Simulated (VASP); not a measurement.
# Bi2Te2O (P4_2nm) in VASP: single point with PBE

Aim: the single point of Bi2Te2O with PBE.

Program: VASP 6.6.1. These are calculated values, not measurements. Logs are shortened: lines on timing, memory, paths and dates and some standing lists are left out, and cuts for length are marked.

## 1. The cell of the first run

Symmetry: P4_2nm, No. 102, tetragonal system. Conventional cell: a = 6.269 Å, b = 6.269 Å, c = 9.236 Å, α = 90.00°, β = 90.00°, γ = 90.00°. Bi (site symmetry m) has 1 O at 2.14 Å within 2.8 Å. Te (site symmetry m) has 2 O at 3.02 to 3.42 Å and 5 Bi at 3.02 to 3.83 Å within 4.0 Å. Within 2.8 Å of O (site symmetry 2mm) lie 2 Bi at 2.14 Å.

The cell was generated, and may not be a known phase.

## 2. Single point, PBE

INCAR reads:

```
SYSTEM = Bi2Te2O
ALGO = Normal ; EDIFF = 1E-7
ENCUT = 520 ; GGA = PE
ISIF = 2 ; ISMEAR = 0
LASPH = .TRUE. ; LCHARG = .FALSE.
LREAL = .FALSE. ; LWAVE = .FALSE.
NBANDS = 59 ; NELM = 60
PREC = Accurate ; SIGMA = 0.15
```

KPOINTS reads:

```
k-points
0
G
  2 2 2
  0 0 0
```

POSCAR reads:

```
Bi2Te2O
1.0
    6.2692055153      0.0000000000      0.0000000000
    0.0000000000      6.2692055153      0.0000000000
    0.0000000000      0.0000000000      9.2364955666
Bi Te O
4 4 2
Direct
    0.3114108622      0.3114108622      0.6756128966
    0.6885891378      0.6885891378      0.6756128966
    0.1885891378      0.8114108622      0.1756128966
    0.8114108622      0.1885891378      0.1756128966
    0.2401444109      0.2401444109      1.0316508742
    0.7598555891      0.7598555891      1.0316508742
    0.2598555891      0.7401444109      0.5316508742
    0.7401444109      0.2598555891      0.5316508742
    0.0000000000      0.0000000000      0.3210077684
    0.5000000000      0.5000000000      0.8210077684
```

Potentials or basis: VASP PAW PBE potentials, release 64 (Bi_d, Te, O).

The run is started by

```sh
$ cat potpaw_PBE.64/Bi_d/POTCAR potpaw_PBE.64/Te/POTCAR potpaw_PBE.64/O/POTCAR > POTCAR
$ mpirun -np 1 vasp_std > vasp.out
```

OUTCAR:

```text
SYSTEM = Bi2Te2O
   EDIFF = 1E-7
   ENCUT = 520
   GGA = PE
   ISIF = 2
   ISMEAR = 0
   LASPH = .TRUE.
   LREAL = .FALSE.
   NELM = 60
   PREC = Accurate

 ion  position               nearest neighbor table
   1  0.311  0.311  0.676-  10 2.14   8 3.02   7 3.02   2 3.34   5 3.35
   2  0.689  0.689  0.676-  10 2.14   8 3.02   7 3.02   1 3.34   6 3.35
   3  0.189  0.811  0.176-   9 2.14   6 3.02   5 3.02   4 3.34   7 3.35
   4  0.811  0.189  0.176-   9 2.14   6 3.02   5 3.02   3 3.34   8 3.35
   5  0.240  0.240  0.032-   3 3.02   4 3.02   1 3.35
   6  0.760  0.760  0.032-   3 3.02   4 3.02   2 3.35
   7  0.260  0.740  0.532-   1 3.02   2 3.02   3 3.35
   8  0.740  0.260  0.532-   1 3.02   2 3.02   4 3.35
   9  0.000  0.000  0.321-   3 2.14   4 2.14
  10  0.500  0.500  0.821-   1 2.14   2 2.14

  LATTYP: Found a simple tetragonal cell.
 ALAT       =     6.2692055153
 C/A-ratio  =     1.4733119761

  Lattice vectors:

 A1 = (   6.2692055153,   0.0000000000,   0.0000000000)
 A2 = (   0.0000000000,   6.2692055153,   0.0000000000)
 A3 = (   0.0000000000,   0.0000000000,   9.2364955666)

Analysis of symmetry for initial positions (statically):
=====================================================================
 Subroutine PRICEL returns:
 Original cell was already a primitive cell.

 Routine SETGRP: Setting up the symmetry group for a
 simple tetragonal supercell.

 Subroutine GETGRP returns: Found  8 space group operations
 (whereof  4 operations were pure point group operations)
 out of a pool of 16 trial point group operations.

The static configuration has the point symmetry C_2v.
 The point group associated with its full space group is C_4v.

Analysis of symmetry for dynamics (positions and initial velocities):
=====================================================================
 Subroutine PRICEL returns:
 Original cell was already a primitive cell.

 Routine SETGRP: Setting up the symmetry group for a
 simple tetragonal supercell.

 Subroutine GETGRP returns: Found  8 space group operations
 (whereof  4 operations were pure point group operations)
 out of a pool of 16 trial point group operations.

The dynamic configuration has the point symmetry C_2v.
 The point group associated with its full space group is C_4v.

 Subroutine INISYM returns: Found  8 space group operations
 (whereof  4 operations are pure point group operations),
 and found     1 'primitive' translations

----------------------------------------------------------------------------------------

                                     Primitive cell

  volume of cell :     363.0214

  direct lattice vectors                    reciprocal lattice vectors
     6.269205515  0.000000000  0.000000000     0.159509845  0.000000000  0.000000000
     0.000000000  6.269205515  0.000000000     0.000000000  0.159509845  0.000000000
     0.000000000  0.000000000  9.236495567     0.000000000  0.000000000  0.108266170

  length of vectors
     6.269205515  6.269205515  9.236495567     0.159509845  0.159509845  0.108266170

  position of ions in fractional coordinates (direct lattice)
     0.311410862  0.311410862  0.675612897
     0.688589138  0.688589138  0.675612897
     0.188589138  0.811410862  0.175612897
     0.811410862  0.188589138  0.175612897
     0.240144411  0.240144411  0.031650874
     0.759855589  0.759855589  0.031650874
     0.259855589  0.740144411  0.531650874
     0.740144411  0.259855589  0.531650874
     0.000000000  0.000000000  0.321007768
     0.500000000  0.500000000  0.821007768

  ion indices of the primitive-cell ions
   primitive index   ion index
                 1           1
                 2           2
                 3           3
                 4           4
                 5           5
                 6           6
                 7           7
                 8           8
                 9           9
                10          10

----------------------------------------------------------------------------------------

 KPOINTS: k-points

Automatic generation of k-mesh.
 Grid dimensions read from file:
 generate k-points for:    2    2    2

 Generating k-lattice:

  Cartesian coordinates                     Fractional coordinates (reciprocal lattice)
     0.079754922  0.000000000  0.000000000     0.500000000  0.000000000  0.000000000
     0.000000000  0.079754922  0.000000000     0.000000000  0.500000000  0.000000000
     0.000000000  0.000000000  0.054133085     0.000000000  0.000000000  0.500000000

  Length of vectors
     0.079754922  0.079754922  0.054133085

  Shift w.r.t. Gamma in fractional coordinates (k-lattice)
     0.000000000  0.000000000  0.000000000

 Subroutine IBZKPT returns following result:
 ===========================================

 Found      6 irreducible k-points:

 Following reciprocal coordinates:
            Coordinates               Weight
  0.000000  0.000000  0.000000      1.000000
  0.500000  0.000000  0.000000      2.000000
  0.500000  0.500000  0.000000      1.000000
  0.000000  0.000000  0.500000      1.000000
  0.500000  0.000000  0.500000      2.000000
  0.500000  0.500000  0.500000      1.000000
   k-points           NKPTS =      6   k-points in BZ     NKDIM =      6   number of bands    NBANDS=     59
   number of dos      NEDOS =    301   number of ions     NIONS =     10
   total plane-waves  NPLWV = 161280
   dimension x,y,z NGX =    48 NGY =   48 NGZ =   70
   dimension x,y,z NGXF=    96 NGYF=   96 NGZF=  140
   ions per type =               4   4   2
   NGX,Y,Z   is equivalent  to a cutoff of  12.73, 12.73, 12.60 a.u.
   NGXF,Y,Z  is equivalent  to a cutoff of  25.46, 25.46, 25.20 a.u.
 SYSTEM =  Bi2Te2O
   PREC   = accura    normal or accurate (medium, high low for compatibility)
   ISTART =      0    job   : 0-new  1-cont  2-samecut
   ICHARG =      2    charge: 1-file 2-atom 10-const
   ISPIN  =      1    spin polarized calculation?
   LNONCOLLINEAR =      F non collinear calculations
   LSORBIT =      F    spin-orbit coupling
   LASPH  =      T    aspherical Exc in radial PAW
   ENCUT  =  520.0 eV  38.22 Ry    6.18 a.u.  11.66 11.66 17.17*2*pi/ulx,y,z
   NELM   =     60;   NELMIN=  2; NELMDL= -5     # of ELM steps
   EDIFF  = 0.1E-06   stopping-criterion for ELM
   LREAL  =      F    real-space projection
   EDIFFG = 0.1E-05   stopping-criterion for IOM
   NSW    =      0    number of steps for IOM
   IBRION =     -1    ionic relax: 0-MD 1-quasi-New 2-CG
   NFREE  =      0    steps in history (QN), initial steepest desc. (CG)
   ISIF   =      2    stress and relaxation
   ISYM   =      2    0-nonsym 1-usesym 2-fastsym
   POTIM  = 0.5000    time-step for ionic-motion
   TEBEG  =    0.0;   TEEND  =   0.0 temperature during run
   PSTRESS=    0.0 pullay stress
   NELECT =      96.0000    total number of electrons
   NUPDOWN=      -1.0000    fix difference up-down
   EMIN   =  10.00;   EMAX   =-10.00  energy-range for DOS
   EFERMI =   0.00;   METHOD = LEGACY
   ISMEAR =     0;   SIGMA  =   0.15  broadening in eV -4-tet -1-fermi 0-gaus
   EFERMI_NEDOS =   21; number of points for ismear=-14 and -15
   IALGO  =     38    algorithm
   IMIX   =      4    mixing-type and parameters
     AMIX     =   0.40;   BMIX     =  1.00
     AMIX_MAG =   1.60;   BMIX_MAG =  1.00
  volume/ion in A,a.u.               =      36.30       244.98
  Fermi-wavevector in a.u.,A,eV,Ry     =   1.050803  1.985729 15.023366  1.104186
  Thomas-Fermi vector in A             =   2.185820
   LORBIT       =      0    0 simple, 1 ext, 2 COOP (PROOUT), +10 PAW based schemes
   GGA     = PE    functional components
   LHFCALC =     F    Hartree Fock is set to
   AEXX    =    0.0000 exact exchange contribution
   IVDW    =     0    specifies the selected vdW correction
   LEPSILON=     F    determine dielectric tensor
   LRPA    =     F    only Hartree local field effects (RPA)
 non-spin polarized calculation
 Gauss-broadening in eV      SIGMA  =   0.15
  energy-cutoff  :      520.00
  volume of cell :      363.02
 maximum number of plane-waves:      9816
 NGX is ok and might be reduce to    48
   NGX = 23   NGY = 23   NGZ = 35

 number of electron      95.9999975 magnetization

 Free energy of the ion-electron system (eV)
  ---------------------------------------------------
  ext. energy  EPLUGINS =         0.00000000
  ---------------------------------------------------
  free energy    TOTEN  =       -40.68764847 eV

  energy without entropy =      -40.68764839  energy(sigma->0) =      -40.68764843

 E-fermi :   3.8012     XC(G=0):  -8.1568

 val. band max:        3.2564382817   @ k =   0.5000   0.5000   0.0000
 cond. band min:       4.3314077344   @ k =   0.0000   0.0000   0.0000
 fundamental gap:      1.0749694527
 Fermi energy:         3.8012365297

 k-point     1 :       0.0000    0.0000    0.0000
  band No.  band energies     occupation
      1     -19.6726      2.00000
      2     -19.6710      2.00000
      3     -19.5245      2.00000
      4     -19.5245      2.00000
      5     -19.5117      2.00000
      6     -19.5110      2.00000
[... 51 lines left out ...]
     58       7.6397      0.00000
     59       7.6399      0.00000

 k-point     2 :       0.5000    0.0000    0.0000
  band No.  band energies     occupation
      1     -19.6712      2.00000
      2     -19.6712      2.00000
      3     -19.5247      2.00000
      4     -19.5247      2.00000
      5     -19.5094      2.00000
      6     -19.5094      2.00000
[... 51 lines left out ...]
     58       7.1245      0.00000
     59       7.4706      0.00000

 k-point     3 :       0.5000    0.5000    0.0000
  band No.  band energies     occupation
      1     -19.6708      2.00000
      2     -19.6708      2.00000
      3     -19.5248      2.00000
      4     -19.5248      2.00000
      5     -19.5075      2.00000
      6     -19.5075      2.00000
[... 51 lines left out ...]
     58       7.1656      0.00000
     59       7.3839      0.00000

 k-point     4 :       0.0000    0.0000    0.5000
  band No.  band energies     occupation
      1     -19.6718      2.00000
      2     -19.6718      2.00000
      3     -19.5245      2.00000
      4     -19.5245      2.00000
      5     -19.5113      2.00000
      6     -19.5113      2.00000
[... 51 lines left out ...]
     58       7.0137      0.00000
     59       7.8572      0.00000

 k-point     5 :       0.5000    0.0000    0.5000
  band No.  band energies     occupation
      1     -19.6712      2.00000
      2     -19.6712      2.00000
      3     -19.5247      2.00000
      4     -19.5247      2.00000
      5     -19.5094      2.00000
      6     -19.5094      2.00000
[... 51 lines left out ...]
     58       7.0079      0.00000
     59       7.3563      0.00000

 k-point     6 :       0.5000    0.5000    0.5000
  band No.  band energies     occupation
      1     -19.6715      2.00000
      2     -19.6701      2.00000
      3     -19.5248      2.00000
      4     -19.5248      2.00000
      5     -19.5079      2.00000
      6     -19.5071      2.00000
[... 51 lines left out ...]
     58       7.3148      0.00000
     59       7.3577      0.00000

------------------------ aborting loop because EDIFF is reached ----------------------------------------

  FORCE on cell =-STRESS in cart. coord.  units (eV):
  Direction    XX          YY          ZZ          XY          YZ          ZX
  --------------------------------------------------------------------------------------
  -------------------------------------------------------------------------------------
  Total        1.3589690      1.3589690      0.1257852      0.0000000      0.0000000      0.0000000
  in kB        5.9977433      5.9977433      0.5551468      0.0000000      0.0000000      0.0000000
  external PRESSURE =       4.1835445 kB  Pullay stress =       0.0000000 kB

 VOLUME and BASIS-vectors are now :
 -----------------------------------------------------------------------------
  energy-cutoff  :      520.00
  volume of cell :      363.02
      direct lattice vectors                 reciprocal lattice vectors
     6.269205515  0.000000000  0.000000000     0.159509845  0.000000000  0.000000000
     0.000000000  6.269205515  0.000000000     0.000000000  0.159509845  0.000000000
     0.000000000  0.000000000  9.236495567     0.000000000  0.000000000  0.108266170

 POSITION                                       TOTAL-FORCE (eV/Angst)
 -----------------------------------------------------------------------------------
      1.95230      1.95230      6.24030        -0.046420     -0.046420     -0.000569
      4.31691      4.31691      6.24030         0.046420      0.046420     -0.000569
      1.18230      5.08690      1.62205         0.046420     -0.046420     -0.000569
      5.08690      1.18230      1.62205        -0.046420      0.046420     -0.000569
      1.50551      1.50551      0.29234         0.030721      0.030721     -0.033556
      4.76369      4.76369      0.29234        -0.030721     -0.030721     -0.033556
      1.62909      4.64012      4.91059        -0.030721      0.030721     -0.033556
      4.64012      1.62909      4.91059         0.030721     -0.030721     -0.033556
      0.00000      0.00000      2.96499         0.000000     -0.000000      0.068249
      3.13460      3.13460      7.58323         0.000000     -0.000000      0.068249
 -----------------------------------------------------------------------------------
    total drift:                                0.000000      0.000000      0.002033

  FREE ENERGIE OF THE ION-ELECTRON SYSTEM (eV)
  ---------------------------------------------------
  free  energy   TOTEN  =       -40.6876484659 eV

  energy  without entropy=      -40.6876483853  energy(sigma->0) =      -40.68764843
```

Wall time 3.1 min (1 thread of Intel Xeon Platinum 8488C (Sapphire Rapids), shared host); peak memory 0.46 GiB.

What came out:

```
Free energy            : -40.6876 eV
Pressure               : 0.4 GPa
Largest force          : 0.068 eV/Å
Band gap on the k mesh : 1.07 eV (least direct gap 1.16 eV)
```

Forces on the atoms (eV/Å):
```
Bi  -0.046 -0.046 -0.001
Bi   0.046  0.046 -0.001
Bi   0.046 -0.046 -0.001
Bi  -0.046  0.046 -0.001
Te   0.031  0.031 -0.034
Te  -0.031 -0.031 -0.034
Te  -0.031  0.031 -0.034
Te   0.031 -0.031 -0.034
O    0.000  0.000  0.068
O    0.000  0.000  0.068
```

Caveat: the k points lie up to 0.50 Å⁻¹ apart; spin-orbit coupling is left out, which moves the levels of the heavy elements. A k mesh can miss the band edges.
